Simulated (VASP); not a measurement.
# CoSi2 (Fm-3m) in VASP: vibrations by perturbation theory with PBE

Aim: the vibrations by perturbation theory of CoSi2 with PBE.

Program: VASP 6.6.1. These are calculated values, not measurements. Logs are shortened: lines on timing, memory, paths and dates and some standing lists are left out, and cuts for length are marked.

## (1) The cell of the first run

Symmetry: Fm-3m, No. 225, cubic system. Conventional cell: a = 5.313 Å, b = 5.313 Å, c = 5.313 Å, α = 90.00°, β = 90.00°, γ = 90.00°. Within 3.0 Å of Co (site symmetry m-3m) lie 8 Si at 2.30 Å. Si (site symmetry -43m) has 4 Co at 2.30 Å and 6 Si at 2.66 Å within 3.0 Å.

## (2) Vibrations by perturbation theory, PBE

INCAR reads:

```
SYSTEM = CoSi2
PREC = Accurate ; ENCUT = 600
EDIFF = 1E-8 ; ISMEAR = -1
SIGMA = 0.1 ; LREAL = .FALSE.
LASPH = .TRUE. ; NELM = 120
ALGO = Normal ; ISIF = 2
LWAVE = .FALSE. ; LCHARG = .TRUE.
GGA = PE ; NBANDS = 16
IBRION = 8 ; NSW = 1
GGA_COMPAT = .FALSE.
```

KPOINTS reads:

```
regular mesh
0
G
  7 7 7
  0 0 0
```

POSCAR reads:

```
CoSi2
1.0
    0.0000000000      2.6564200000      2.6564200000
    2.6564200000      0.0000000000      2.6564200000
    2.6564200000      2.6564200000      0.0000000000
Co Si
1 2
Direct
    0.0000000000      0.0000000000      0.0000000000
    0.7500000000      0.7500000000      0.7500000000
    0.2500000000      0.2500000000      0.2500000000
```

Potentials or basis: VASP PAW PBE potentials, release 64 (Co, Si).

Command:

```
$ cat potpaw_PBE.64/Co/POTCAR potpaw_PBE.64/Si/POTCAR > POTCAR
$ mpirun -np 1 vasp_std > vasp.out
```

OUTCAR:

```text
SYSTEM = CoSi2
   PREC = Accurate
   ENCUT = 600
   EDIFF = 1E-8
   ISMEAR = -1
   LREAL = .FALSE.
   LASPH = .TRUE.
   NELM = 120
   ISIF = 2
   GGA = PE
   IBRION = 8
   NSW = 1

 ion  position               nearest neighbor table
   1  0.000  0.000  0.000-   2 2.30   2 2.30   2 2.30   2 2.30   3 2.30   3 2.30   3 2.30   3 2.30

   2  0.750  0.750  0.750-   1 2.30   1 2.30   1 2.30   1 2.30   3 2.66   3 2.66   3 2.66   3 2.66
                             3 2.66   3 2.66
   3  0.250  0.250  0.250-   1 2.30   1 2.30   1 2.30   1 2.30   2 2.66   2 2.66   2 2.66   2 2.66
                             2 2.66   2 2.66

  LATTYP: Found a face centered cubic cell.
 ALAT       =     5.3128400000

  Lattice vectors:

 A1 = (   0.0000000000,   2.6564200000,   2.6564200000)
 A2 = (   2.6564200000,   0.0000000000,   2.6564200000)
 A3 = (   2.6564200000,   2.6564200000,   0.0000000000)

Analysis of symmetry for initial positions (statically):
=====================================================================
 Subroutine PRICEL returns:
 Original cell was already a primitive cell.

 Routine SETGRP: Setting up the symmetry group for a
 face centered cubic supercell.

 Subroutine GETGRP returns: Found 48 space group operations
 (whereof 48 operations were pure point group operations)
 out of a pool of 48 trial point group operations.

The static configuration has the point symmetry O_h .

Analysis of symmetry for dynamics (positions and initial velocities):
=====================================================================
 Subroutine PRICEL returns:
 Original cell was already a primitive cell.

 Routine SETGRP: Setting up the symmetry group for a
 face centered cubic supercell.

 Subroutine GETGRP returns: Found 48 space group operations
 (whereof 48 operations were pure point group operations)
 out of a pool of 48 trial point group operations.

The dynamic configuration has the point symmetry O_h .

 Subroutine INISYM returns: Found 48 space group operations
 (whereof 48 operations are pure point group operations),
 and found     1 'primitive' translations

----------------------------------------------------------------------------------------

                                     Primitive cell

  volume of cell :      37.4904

  direct lattice vectors                    reciprocal lattice vectors
     0.000000000  2.656420000  2.656420000    -0.188223248  0.188223248  0.188223248
     2.656420000  0.000000000  2.656420000     0.188223248 -0.188223248  0.188223248
     2.656420000  2.656420000  0.000000000     0.188223248  0.188223248 -0.188223248

  length of vectors
     3.756745191  3.756745191  3.756745191     0.326012228  0.326012228  0.326012228

  position of ions in fractional coordinates (direct lattice)
     0.000000000  0.000000000  0.000000000
     0.750000000  0.750000000  0.750000000
     0.250000000  0.250000000  0.250000000

  ion indices of the primitive-cell ions
   primitive index   ion index
                 1           1
                 2           2
                 3           3

----------------------------------------------------------------------------------------

 KPOINTS: regular mesh

Automatic generation of k-mesh.
 Grid dimensions read from file:
 generate k-points for:    7    7    7

 Generating k-lattice:
[... 90 lines left out ...]
  volume of cell :       37.49
 maximum number of plane-waves:      1267
 NGX is ok and might be reduce to    30

--------------------------------------- Ionic step        1  -------------------------------------------

 number of electron      17.0000001 magnetization

 Free energy of the ion-electron system (eV)
  ---------------------------------------------------
  ext. energy  EPLUGINS =         0.00000000
  ---------------------------------------------------
  free energy    TOTEN  =       -19.30472631 eV

  energy without entropy =      -19.27133783  energy(sigma->0) =      -19.28803207

 E-fermi :  10.4200     XC(G=0): -11.8584

 val. band max:       10.2262153889   @ k =  -0.2857   0.2857   0.0000
 cond. band min:      10.4952203649   @ k =  -0.1429   0.1429   0.0000
 fundamental gap:      0.2690049760
 Fermi energy:        10.4200418315

 k-point     1 :       0.0000    0.0000    0.0000
  band No.  band energies     occupation
      1      -2.8897      2.00000
      2       6.2293      2.00000
      3       6.2293      2.00000
      4       6.2293      2.00000
      5       8.4226      2.00000
      6       8.4226      2.00000
[... 359 lines left out ...]
      5       7.7762      2.00000
      6       8.0249      2.00000
[... 8 lines left out ...]
     15      20.8987      0.00000
     16      22.6964      0.00000

------------------------ aborting loop because EDIFF is reached ----------------------------------------

  FORCE on cell =-STRESS in cart. coord.  units (eV):
  Direction    XX          YY          ZZ          XY          YZ          ZX
  --------------------------------------------------------------------------------------
  -------------------------------------------------------------------------------------
  Total        1.1396370      1.1396370      1.1396370      0.0000000      0.0000000     -0.0000000
  in kB       48.7031314     48.7031314     48.7031314      0.0000000      0.0000000     -0.0000000
  external PRESSURE =      48.7031314 kB  Pullay stress =       0.0000000 kB

 VOLUME and BASIS-vectors are now :
 -----------------------------------------------------------------------------
  energy-cutoff  :      600.00
  volume of cell :       37.49
      direct lattice vectors                 reciprocal lattice vectors
     0.000000000  2.656420000  2.656420000    -0.188223248  0.188223248  0.188223248
     2.656420000  0.000000000  2.656420000     0.188223248 -0.188223248  0.188223248
     2.656420000  2.656420000  0.000000000     0.188223248  0.188223248 -0.188223248

 POSITION                                       TOTAL-FORCE (eV/Angst)
 -----------------------------------------------------------------------------------
      0.00000      0.00000      0.00000         0.000000     -0.000000     -0.000000
      3.98463      3.98463      3.98463        -0.000000     -0.000000      0.000000
      1.32821      1.32821      1.32821         0.000000      0.000000     -0.000000
 -----------------------------------------------------------------------------------
    total drift:                                0.000000     -0.000000     -0.000000

  FREE ENERGIE OF THE ION-ELECTRON SYSTEM (eV)
  ---------------------------------------------------
  free  energy   TOTEN  =       -19.3047263075 eV

  energy  without entropy=      -19.2713378331  energy(sigma->0) =      -19.28803207

[... ionic steps 2 to 3 ...]

--------------------------------------- Ionic step        4  -------------------------------------------

------------------------ aborting loop because EDIFF is reached ----------------------------------------

[... ionic steps 5 to 6 ...]

--------------------------------------- Ionic step        7  -------------------------------------------

 Free energy of the ion-electron system (eV)
  ---------------------------------------------------
  ---------------------------------------------------
  free energy    TOTEN  =        -0.01835275 eV

  energy without entropy =       -0.01835275

------------------------ aborting loop because EDIFF is reached ----------------------------------------

 INTERNAL STRAIN TENSOR  FOR ION    2  DIRECTION 1   (eV/Angst):
 -----------------------------------------------------------------------------
     0.00327  0.00000  0.00000
     0.00000  0.00029  9.50632
     0.00000  9.50632  0.00029

 INTERNAL STRAIN TENSOR FOR ION    3 for displacements in x,y,z  (eV/Angst):
          X           Y           Z          XY          YZ          ZX
  --------------------------------------------------------------------------------
  x     0.00000     0.00000     0.00000     0.00000    -9.50632     0.00000
  y     0.00000     0.00000     0.00000     0.00000     0.00000    -9.50632
  z     0.00000     0.00000     0.00000    -9.50632     0.00000     0.00000

 SECOND DERIVATIVES (NOT SYMMETRIZED)
 ------------------------------------
               1X          1Y          1Z          2X          2Y          2Z          3X          3Y          3Z
  1X   -13.071806    0.000000    0.000000    6.535903    0.000000    0.000000    6.535903    0.000000    0.000000
  1Y     0.000000  -13.071806    0.000000    0.000000    6.535903    0.000000    0.000000    6.535903    0.000000
  1Z     0.000000    0.000000  -13.071806    0.000000    0.000000    6.535903    0.000000    0.000000    6.535903
  2X     6.531358    0.000000    0.000000   -9.821724    0.000000    0.000000    3.290366    0.000000    0.000000
  2Y     0.000000    6.531358    0.000000    0.000000   -9.821724    0.000000    0.000000    3.290366    0.000000
  2Z     0.000000    0.000000    6.531358    0.000000    0.000000   -9.821724    0.000000    0.000000    3.290366
  3X     6.531358    0.000000    0.000000    3.290366    0.000000    0.000000   -9.821724    0.000000    0.000000
  3Y     0.000000    6.531358    0.000000    0.000000    3.290366    0.000000    0.000000   -9.821724    0.000000
  3Z     0.000000    0.000000    6.531358    0.000000    0.000000    3.290366    0.000000    0.000000   -9.821724

 Eigenvectors and eigenvalues of the dynamical matrix
 ----------------------------------------------------

   1 f  =   10.681924 THz    67.116509 2PiTHz  356.310635 cm-1    44.176869 meV
             X         Y         Z           dx          dy          dz
      0.000000  0.000000  0.000000     0.000000    0.000000   -0.000000
      3.984630  3.984630  3.984630     0.544533   -0.395202    0.217483
      1.328210  1.328210  1.328210    -0.544533    0.395202   -0.217483
[... 43 lines left out ...]
   9 f/i=    0.001832 THz     0.011511 2PiTHz    0.061110 cm-1     0.007577 meV
             X         Y         Z           dx          dy          dz
      0.000000  0.000000  0.000000     0.700362    0.145990   -0.003029
      3.984630  3.984630  3.984630     0.483650    0.100816   -0.002092
      1.328210  1.328210  1.328210     0.483650    0.100816   -0.002092

--------------------------------------------------------------------------------------------------------

 ELASTIC MODULI CONTR FROM IONIC RELAXATION (kBar)
 Direction    XX          YY          ZZ          XY          YZ          ZX
 --------------------------------------------------------------------------------
 XX          -0.0000     -0.0000     -0.0000      0.0000     -0.0000      0.0000
 YY          -0.0000     -0.0000     -0.0000      0.0000      0.0000     -0.0000
 ZZ          -0.0000     -0.0000     -0.0000     -0.0000      0.0000      0.0000
 XY           0.0000      0.0000     -0.0000   -589.0791      0.0000      0.0000
 YZ          -0.0000      0.0000      0.0000      0.0000   -589.0791      0.0000
 ZX           0.0000     -0.0000      0.0000      0.0000      0.0000   -589.0791
 --------------------------------------------------------------------------------
```

It took 4.3 min on 1 thread of Intel Xeon 8481C, shared host; peak memory 0.25 GiB.

What came out:

```yaml
Highest_phonon_frequency_at_Γ: 356 cm⁻¹
```

Phonon frequencies in cm⁻¹ (negative: imaginary):
```tsv
q point	frequencies
(0.000, 0.000, 0.000)	0 0 0 352 352 352 356 356 356
```

Caveat: the cell stands under pressure or tension, which shifts response properties. Spin polarisation is off, so any magnetic state and its effect on volume and gap are missing.
